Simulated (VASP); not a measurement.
# BaH2 (I4/mmm) in VASP: a series of runs

The runs below take BaH2 through single point, with PBE, HSE06.

Program: VASP 6.6.1. These are calculated values, not measurements. Logs are shortened: lines on timing, memory, paths and dates and some standing lists are left out, and cuts for length are marked.

### Step 1. The cell of the first run

The structure is tetragonal, space group I4/mmm (No. 139). The conventional cell has a = 4.219 Å, b = 4.219 Å, c = 6.603 Å, α = 90.00°, β = 90.00°, γ = 90.00°. Ba (site symmetry 4/mmm) has 8 H at 2.68 Å within 3.5 Å. H (site symmetry -4m2) has 4 Ba at 2.68 Å and 6 H at 2.98 to 3.30 Å within 3.5 Å.

### Step 2. Single point, PBE (epitaxial xy strain -5.8%)

INCAR

```
SYSTEM = BaH2
PREC = Accurate
ENCUT = 520
EDIFF = 1E-6
ISMEAR = -1
SIGMA = 0.02
LREAL = .False.
LASPH = .True.
NELM = 100
ALGO = Normal
ISIF = 2
LWAVE = .False.
LCHARG = .False.
GGA = PE
NBANDS = 13
```

KPOINTS

```
Automatic mesh
0
Gamma
  8 8 8
  0 0 0
```

POSCAR

```
BaH2
1.0
    0.0000000000      2.9833722912      3.3015492314
    2.9833722912      0.0000000000      3.3015492314
    2.9833722912      2.9833722912      0.0000000000
Ba H
1 2
Direct
    0.0000000000      0.0000000000      0.0000000000
    0.2500000000      0.2500000000      0.2500000000
    0.7500000000      0.7500000000      0.7500000000
```

Potentials or basis: VASP PAW PBE potentials, release 64 (Ba_sv, H).

Command:

```
cat potpaw_PBE.64/Ba_sv/POTCAR potpaw_PBE.64/H/POTCAR > POTCAR
mpirun -np 1 vasp_std > vasp.out
```

OUTCAR:

```text
SYSTEM = BaH2
   PREC = Accurate
   ENCUT = 520
   EDIFF = 1E-6
   ISMEAR = -1
   LREAL = .False.
   LASPH = .True.
   NELM = 100
   ISIF = 2
   GGA = PE

 ion  position               nearest neighbor table
   1  0.000  0.000  0.000-   3 2.68   3 2.68   3 2.68   2 2.68   3 2.68   2 2.68   2 2.68   2 2.68

   2  0.250  0.250  0.250-   1 2.68   1 2.68   1 2.68   1 2.68
   3  0.750  0.750  0.750-   1 2.68   1 2.68   1 2.68   1 2.68

  LATTYP: Found a body centered tetragonal cell.
 ALAT       =     4.2191255558
 C/A-ratio  =     1.5650395741

  Lattice vectors:

 A1 = (  -2.9833722912,   0.0000000000,   3.3015492314)
 A2 = (   2.9833722912,   0.0000000000,   3.3015492314)
 A3 = (   0.0000000000,   2.9833722912,  -3.3015492314)

Analysis of symmetry for initial positions (statically):
=====================================================================
 Subroutine PRICEL returns:
 Original cell was already a primitive cell.

 Routine SETGRP: Setting up the symmetry group for a
 body centered tetragonal supercell.

 Subroutine GETGRP returns: Found 16 space group operations
 (whereof 16 operations were pure point group operations)
 out of a pool of 16 trial point group operations.

The static configuration has the point symmetry D_4h.

Analysis of symmetry for dynamics (positions and initial velocities):
=====================================================================
 Subroutine PRICEL returns:
 Original cell was already a primitive cell.

 Routine SETGRP: Setting up the symmetry group for a
 body centered tetragonal supercell.

 Subroutine GETGRP returns: Found 16 space group operations
 (whereof 16 operations were pure point group operations)
 out of a pool of 16 trial point group operations.

The dynamic configuration has the point symmetry D_4h.

 Subroutine INISYM returns: Found 16 space group operations
 (whereof 16 operations are pure point group operations),
 and found     1 'primitive' translations

----------------------------------------------------------------------------------------

                                     Primitive cell

  volume of cell :      58.7709

  direct lattice vectors                    reciprocal lattice vectors
     0.000000000  2.983372291  3.301549231    -0.167595577  0.167595577  0.151444054
     2.983372291  0.000000000  3.301549231     0.167595577 -0.167595577  0.151444054
     2.983372291  2.983372291  0.000000000     0.167595577  0.167595577 -0.151444054

  length of vectors
     4.449801968  4.449801968  4.219125556     0.281268299  0.281268299  0.281268299

  position of ions in fractional coordinates (direct lattice)
     0.000000000  0.000000000  0.000000000
     0.250000000  0.250000000  0.250000000
     0.750000000  0.750000000  0.750000000

  ion indices of the primitive-cell ions
   primitive index   ion index
                 1           1
                 2           2
                 3           3

----------------------------------------------------------------------------------------

 KPOINTS: Automatic mesh

Automatic generation of k-mesh.
 Grid dimensions read from file:
 generate k-points for:    8    8    8

 Generating k-lattice:

  Cartesian coordinates                     Fractional coordinates (reciprocal lattice)
    -0.020949447  0.020949447  0.018930507     0.125000000 -0.000000000  0.000000000
     0.020949447 -0.020949447  0.018930507    -0.000000000  0.125000000  0.000000000
     0.020949447  0.020949447 -0.018930507     0.000000000  0.000000000  0.125000000

  Length of vectors
     0.035158537  0.035158537  0.035158537

  Shift w.r.t. Gamma in fractional coordinates (k-lattice)
     0.000000000  0.000000000  0.000000000

 Subroutine IBZKPT returns following result:
 ===========================================

 Found     59 irreducible k-points:

 Following reciprocal coordinates:
            Coordinates               Weight
  0.000000  0.000000  0.000000      1.000000
  0.125000  0.000000  0.000000      8.000000
  0.250000  0.000000  0.000000      8.000000
  0.375000  0.000000  0.000000      8.000000
  0.500000  0.000000  0.000000      4.000000
  0.125000  0.125000  0.000000      2.000000
[... 16 lines left out ...]
  0.250000  0.000000  0.125000     16.000000
  0.375000  0.000000  0.125000     16.000000
 [... further k-points ...]
   k-points           NKPTS =     59   k-points in BZ     NKDIM =     59   number of bands    NBANDS=     13
   number of dos      NEDOS =    301   number of ions     NIONS =      3
   total plane-waves  NPLWV =  41472
   dimension x,y,z NGX =    36 NGY =   36 NGZ =   32
   dimension x,y,z NGXF=    72 NGYF=   72 NGZF=   64
   ions per type =               1   2
   NGX,Y,Z   is equivalent  to a cutoff of  13.45, 13.45, 12.61 a.u.
   NGXF,Y,Z  is equivalent  to a cutoff of  26.90, 26.90, 25.22 a.u.
 SYSTEM =  BaH2
   PREC   = accura    normal or accurate (medium, high low for compatibility)
   ISTART =      0    job   : 0-new  1-cont  2-samecut
   ICHARG =      2    charge: 1-file 2-atom 10-const
   ISPIN  =      1    spin polarized calculation?
   LNONCOLLINEAR =      F non collinear calculations
   LSORBIT =      F    spin-orbit coupling
   LASPH  =      T    aspherical Exc in radial PAW
   ENCUT  =  520.0 eV  38.22 Ry    6.18 a.u.   8.27  8.27  7.84*2*pi/ulx,y,z
   NELM   =    100;   NELMIN=  2; NELMDL= -5     # of ELM steps
   EDIFF  = 0.1E-05   stopping-criterion for ELM
   LREAL  =      F    real-space projection
   EDIFFG = 0.1E-04   stopping-criterion for IOM
   NSW    =      0    number of steps for IOM
   IBRION =     -1    ionic relax: 0-MD 1-quasi-New 2-CG
   NFREE  =      0    steps in history (QN), initial steepest desc. (CG)
   ISIF   =      2    stress and relaxation
   ISYM   =      2    0-nonsym 1-usesym 2-fastsym
   POTIM  = 0.5000    time-step for ionic-motion
   TEBEG  =    0.0;   TEEND  =   0.0 temperature during run
   PSTRESS=    0.0 pullay stress
   NELECT =      12.0000    total number of electrons
   NUPDOWN=      -1.0000    fix difference up-down
   EMIN   =  10.00;   EMAX   =-10.00  energy-range for DOS
   EFERMI =   0.00;   METHOD = LEGACY
   ISMEAR =    -1;   SIGMA  =   0.02  broadening in eV -4-tet -1-fermi 0-gaus
   EFERMI_NEDOS =   21; number of points for ismear=-14 and -15
   IALGO  =     38    algorithm
   IMIX   =      4    mixing-type and parameters
     AMIX     =   0.40;   BMIX     =  1.00
     AMIX_MAG =   1.60;   BMIX_MAG =  1.00
  volume/ion in A,a.u.               =      19.59       132.20
  Fermi-wavevector in a.u.,A,eV,Ry     =   0.964009  1.821713 12.644072  0.929313
  Thomas-Fermi vector in A             =   2.093603
   LORBIT       =      0    0 simple, 1 ext, 2 COOP (PROOUT), +10 PAW based schemes
   GGA     = PE    functional components
   LHFCALC =     F    Hartree Fock is set to
   AEXX    =    0.0000 exact exchange contribution
   IVDW    =     0    specifies the selected vdW correction
   LEPSILON=     F    determine dielectric tensor
   LRPA    =     F    only Hartree local field effects (RPA)
 non-spin polarized calculation
  energy-cutoff  :      520.00
  volume of cell :       58.77
 maximum number of plane-waves:      1602
 NGX is ok and might be reduce to    36
   NGX = 17   NGY = 17   NGZ = 15

 number of electron      12.0000001 magnetization

 Free energy of the ion-electron system (eV)
  ---------------------------------------------------
  ext. energy  EPLUGINS =         0.00000000
  ---------------------------------------------------
  free energy    TOTEN  =        -9.97093707 eV

  energy without entropy =       -9.97093707  energy(sigma->0) =       -9.97093707

 E-fermi :   0.9443     XC(G=0):  -7.9190

 val. band max:        0.5590668772   @ k =   0.0000   0.0000   0.0000
 cond. band min:       1.5373105747   @ k =   0.5000   0.5000   0.0000
 fundamental gap:      0.9782436975
 Fermi energy:         0.9443095138

 k-point     1 :       0.0000    0.0000    0.0000
  band No.  band energies     occupation
      1     -26.2171      2.00000
      2     -11.1643      2.00000
      3     -11.1643      2.00000
      4     -11.1206      2.00000
      5      -3.2434      2.00000
      6       0.5591      2.00000
      7       3.5140      0.00000
      8       4.1343      0.00000
      9       4.1343      0.00000
     10       5.3118      0.00000
     11       6.4747      0.00000
     12       9.0621      0.00000
     13       9.8677      0.00000

 k-point     2 :       0.1250    0.0000    0.0000
  band No.  band energies     occupation
      1     -26.2077      2.00000
      2     -11.2745      2.00000
      3     -11.1705      2.00000
      4     -11.1464      2.00000
      5      -2.9797      2.00000
      6       0.1321      2.00000
      7       3.7581      0.00000
      8       4.2859      0.00000
      9       4.7188      0.00000
     10       5.2733      0.00000
     11       6.2035      0.00000
     12       8.3197      0.00000
     13      10.5972      0.00000

 k-point     3 :       0.2500    0.0000    0.0000
  band No.  band energies     occupation
      1     -26.1851      2.00000
      2     -11.5381      2.00000
      3     -11.1908      2.00000
      4     -11.1851      2.00000
      5      -2.4108      2.00000
      6      -0.4151      2.00000
      7       3.8558      0.00000
      8       4.5160      0.00000
      9       5.3837      0.00000
     10       5.9875      0.00000
     11       6.1094      0.00000
     12       7.8354      0.00000
     13      11.2540      0.00000
[... 305 lines left out ...]
 k-point    23 :       0.2500    0.0000    0.1250
  band No.  band energies     occupation
      1     -26.1841      2.00000
      2     -11.4920      2.00000
      3     -11.2407      2.00000
      4     -11.1846      2.00000
      5      -2.3489      2.00000
      6      -0.5661      2.00000
      7       4.1033      0.00000
      8       4.3703      0.00000
      9       5.0426      0.00000
     10       5.9530      0.00000
     11       6.2970      0.00000
     12       8.2059      0.00000
     13      11.3895      0.00000

 k-point    24 :       0.3750    0.0000    0.1250
  band No.  band energies     occupation
      1     -26.1613      2.00000
      2     -11.7224      2.00000
      3     -11.2612      2.00000
      4     -11.2371      2.00000
      5      -1.9182      2.00000
      6      -0.6977      2.00000
      7       3.7801      0.00000
      8       4.1725      0.00000
      9       5.7888      0.00000
     10       6.7274      0.00000
     11       7.0726      0.00000
     12       8.6373      0.00000
     13       9.7735      0.00000

 [... further k-points ...]

------------------------ aborting loop because EDIFF is reached ----------------------------------------

  FORCE on cell =-STRESS in cart. coord.  units (eV):
  Direction    XX          YY          ZZ          XY          YZ          ZX
  --------------------------------------------------------------------------------------
  -------------------------------------------------------------------------------------
  Total        1.4306463      1.4306463      0.1669116      0.0000000      0.0000000      0.0000000
  in kB       39.0013985     39.0013985      4.5502407      0.0000000      0.0000000      0.0000000
  external PRESSURE =      27.5176792 kB  Pullay stress =       0.0000000 kB

 VOLUME and BASIS-vectors are now :
 -----------------------------------------------------------------------------
  energy-cutoff  :      520.00
  volume of cell :       58.77
      direct lattice vectors                 reciprocal lattice vectors
     0.000000000  2.983372291  3.301549231    -0.167595577  0.167595577  0.151444054
     2.983372291  0.000000000  3.301549231     0.167595577 -0.167595577  0.151444054
     2.983372291  2.983372291  0.000000000     0.167595577  0.167595577 -0.151444054

 POSITION                                       TOTAL-FORCE (eV/Angst)
 -----------------------------------------------------------------------------------
      0.00000      0.00000      0.00000         0.000000     -0.000000     -0.000000
      1.49169      1.49169      1.65077        -0.000000      0.000000     -0.000000
      4.47506      4.47506      4.95232         0.000000     -0.000000      0.000000
 -----------------------------------------------------------------------------------
    total drift:                               -0.000000      0.000000      0.000000

  FREE ENERGIE OF THE ION-ELECTRON SYSTEM (eV)
  ---------------------------------------------------
  free  energy   TOTEN  =        -9.9709370748 eV

  energy  without entropy=       -9.9709370748  energy(sigma->0) =       -9.97093707
```

Wall time 50 s (1 thread of AMD EPYC 9R14 (Zen 4), shared host); peak memory 0.19 GiB.

What came out:

```
Free energy            : -9.9709 eV
Pressure               : 2.8 GPa
Band gap on the k mesh : 0.98 eV (least direct gap 1.68 eV)
```

Stress tensor (GPa, compression positive):
```
3.90 0.00 0.00
0.00 3.90 0.00
0.00 0.00 0.46
```

Levels at points of the mesh, in eV from the valence-band top:
| k point | band 2 | band 3 | band 4 | band 5 | band 6 | band 7 | band 8 | band 9 | band 10 | band 11 |
| --- | --- | --- | --- | --- | --- | --- | --- | --- | --- | --- |
| (0.00, 0.00, 0.00) | -11.72 | -11.72 | -11.68 | -3.80 | 0.00 | 2.95 | 3.58 | 3.58 | 4.75 | 5.92 |
| (0.50, 0.00, 0.00) | -12.44 | -11.81 | -11.76 | -2.69 | -0.69 | 3.04 | 3.75 | 5.38 | 6.47 | 6.80 |
| (0.50, 0.50, 0.00) | -12.39 | -11.88 | -11.88 | -1.95 | -1.03 | 0.98 | 6.87 | 6.97 | 6.97 | 7.82 |
| (0.50, 0.00, 0.50) | -12.44 | -12.05 | -11.86 | -2.37 | -0.64 | 1.04 | 6.38 | 6.59 | 6.94 | 7.40 |

Caveat: the cell differs from its parent crystal (epitaxial xy strain -5.8%); the structure was generated, so it needn't be the stable form of BaH2; spin-orbit coupling is left out, which moves the levels of the heavy elements. A k mesh can miss the band edges.

### Step 3. Single point, HSE06 (epitaxial xy strain -5.8%)

POSCAR is that of step 2.

INCAR.step1

```
ALGO     = Normal         # electronic algorithm
EDIFF    = 1E-5           # SCF threshold, eV
ENCUT    = 520            # plane-wave cutoff, eV
GGA      = PE             # functional
ISIF     = 2              # what is computed and relaxed
ISMEAR   = 0              # smearing method
LASPH    = T              # aspherical terms in the spheres
LCHARG   = F              # write CHGCAR
LREAL    = F              # projectors in reciprocal space
LWAVE    = T              # write WAVECAR
NBANDS   = 13             # bands
NELM     = 100            # most SCF steps
PREC     = Accurate       # precision mode
SIGMA    = 0.01           # smearing width, eV
```

INCAR.step2

```
ALGO     = Normal         # electronic algorithm
EDIFF    = 1E-6           # SCF threshold, eV
ENCUT    = 520            # plane-wave cutoff, eV
GGA      = PE             # functional
HFSCREEN = 0.2079         # screening, 1/A
ISIF     = 2              # what is computed and relaxed
ISMEAR   = 0              # smearing method
ISTART   = 1            
LASPH    = T              # aspherical terms in the spheres
LCHARG   = F              # write CHGCAR
LHFCALC  = T              # exact exchange
LREAL    = F              # projectors in reciprocal space
LWAVE    = F              # write WAVECAR
NBANDS   = 13             # bands
NELM     = 100            # most SCF steps
PREC     = Accurate       # precision mode
PRECFOCK = Normal       
SIGMA    = 0.01           # smearing width, eV
```

KPOINTS

```
k-points
0
Gamma
  6 6 6
```

Potentials or basis: VASP PAW PBE potentials, release 64 (Ba_sv, H).

Command:

```
cat potpaw_PBE.64/Ba_sv/POTCAR potpaw_PBE.64/H/POTCAR > POTCAR
cp INCAR.step1 INCAR
mpirun -np 1 vasp_std > vasp.out
cp INCAR.step2 INCAR
mpirun -np 1 vasp_std > vasp.out
```

It took 61 min on 1 thread of AMD EPYC 9R14 (Zen 4), shared host; peak memory 0.3 GiB.

It converged, with:

```yaml
Free_energy: -11.1468 eV
Pressure: 2.6 GPa
Band_gap_on_the_k_mesh: 1.89 eV (least direct gap 2.68 eV)
```

Stress tensor (GPa, compression positive):
```
3.83 0.00 0.00
0.00 3.83 0.00
0.00 0.00 0.14
```

Levels at points of the mesh, in eV from the valence-band top:
| k point | band 3 | band 4 | band 5 | band 6 | band 7 | band 8 | band 9 | band 10 |
| --- | --- | --- | --- | --- | --- | --- | --- | --- |
| (0.00, 0.00, 0.00) | -12.39 | -12.35 | -4.17 | 0.00 | 3.97 | 4.61 | 4.61 | 5.94 |
| (0.50, 0.00, 0.00) | -12.49 | -12.43 | -2.92 | -0.78 | 4.09 | 4.84 | 6.31 | 7.74 |
| (0.50, 0.50, 0.00) | -12.56 | -12.56 | -2.08 | -1.17 | 1.89 | 8.21 | 8.27 | 8.27 |
| (0.50, 0.00, 0.50) | -12.73 | -12.53 | -2.57 | -0.74 | 1.94 | 7.62 | 7.88 | 7.97 |

Caveat: the cell differs from its parent crystal (epitaxial xy strain -5.8%); the structure was generated, so it needn't be the stable form of BaH2; the PAW data sets were made with another functional, which shifts forces and pressure a little; spin-orbit coupling is left out, which moves the levels of the heavy elements. A k mesh can miss the band edges.
